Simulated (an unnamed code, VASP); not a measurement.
LiCl3 in VASP and in the unnamed code

INCAR

```
  PREC = Accurate
  ENCUT = 520
  EDIFF = 1E-6
  ISMEAR = 0
  SIGMA = 0.1
  LREAL = F
  LASPH = T
  NELM = 80
  ALGO = Normal
  ISIF = 2
  LWAVE = F
  LCHARG = F
  GGA = PE
  NBANDS = 34
```

The input KPOINTS:

```
Automatic mesh
0
Gamma
  3 3 4
```

File POSCAR:

```
LiCl3
1.0
    6.3997562078      0.0000000000      0.0000000000
   -3.1998781039      5.5423514540      0.0000000000
    0.0000000000      0.0000000000      5.1367917900
Li Cl
2 6
Direct
    0.3333333333      0.6666666667      0.2500000000
    0.6666666667      0.3333333333      0.7500000000
    0.8330000000      0.6660000000      0.2500000000
    0.1670000000      0.8330000000      0.7500000000
    0.3340000000      0.1670000000      0.2500000000
    0.1670000000      0.3340000000      0.7500000000
    0.8330000000      0.1670000000      0.2500000000
    0.6660000000      0.8330000000      0.7500000000
```

Input for the unnamed code:

```yaml
crystal:
  lattice:
    - [6.3997562078, 0.0, 0.0]
    - [-3.1998781039, 5.542351454, 0.0]
    - [0.0, 0.0, 5.13679179]
  atoms:
    - { symbol: Li, position: [0.3333333333, 0.6666666667, 0.25] }
    - { symbol: Li, position: [0.6666666667, 0.3333333333, 0.75] }
    - { symbol: Cl, position: [0.833, 0.666, 0.25] }
    - { symbol: Cl, position: [0.167, 0.833, 0.75] }
    - { symbol: Cl, position: [0.334, 0.167, 0.25] }
    - { symbol: Cl, position: [0.167, 0.334, 0.75] }
    - { symbol: Cl, position: [0.833, 0.167, 0.25] }
    - { symbol: Cl, position: [0.666, 0.833, 0.75] }
basis:
  ecutwfc: 420
kpoints:
  mp_grid: { grid: [3, 3, 4] }
hamiltonian:
  xc: pbe
scf:
  occupations: { method: gaussian, width: 0.1 }
  lower_state_search: "off"
output:
  forces: true
  stress: true
  eigenvalues: true
```

Alike in both runs: task single point; functional PBE; k mesh 3 × 3 × 4; occupations gaussian, width 0.1 eV; no spin polarisation.

```csv
,VASP,unnamed code
version,VASP 6.6.1,unnamed code
potentials or method,"VASP PAW PBE potentials, release 64 (Li_sv, Cl)","scalar-relativistic, plane waves, PAW"
plane-wave cutoff (eV),520,420
valence electrons in the cell,48,48
```

```tsv
	VASP	unnamed code	unnamed code less VASP
gap on the k mesh at the Fermi level (eV)	none	none	-
rms of the force components (eV/Å)	0.197	0.197	+0.0001
```

Atom by atom the forces differ by 0.000 eV/Å (rms over components). A gap of «none» marks a metal or a gap that the smearing closes.

The k mesh is coarse, so the values compare programs but aren't converged. Noted on VASP's run: the cutoff is under 1.25 times that of the potentials, so the pressure is a little rough.

How long it took:

- unnamed code: 3.3 s of wall time on 1 thread of an Arm Neoverse V1, started by `dft run input.yaml --threads 1 --pin off --max-ram 2560MiB --backend cpu --events-out ev --progress --plain --runs-dir out`.

Each run was timed once on a host shared with other jobs, which can slow it. A time includes anything else that the run computed. The unnamed code was a development build. These times show the scale of the cost.
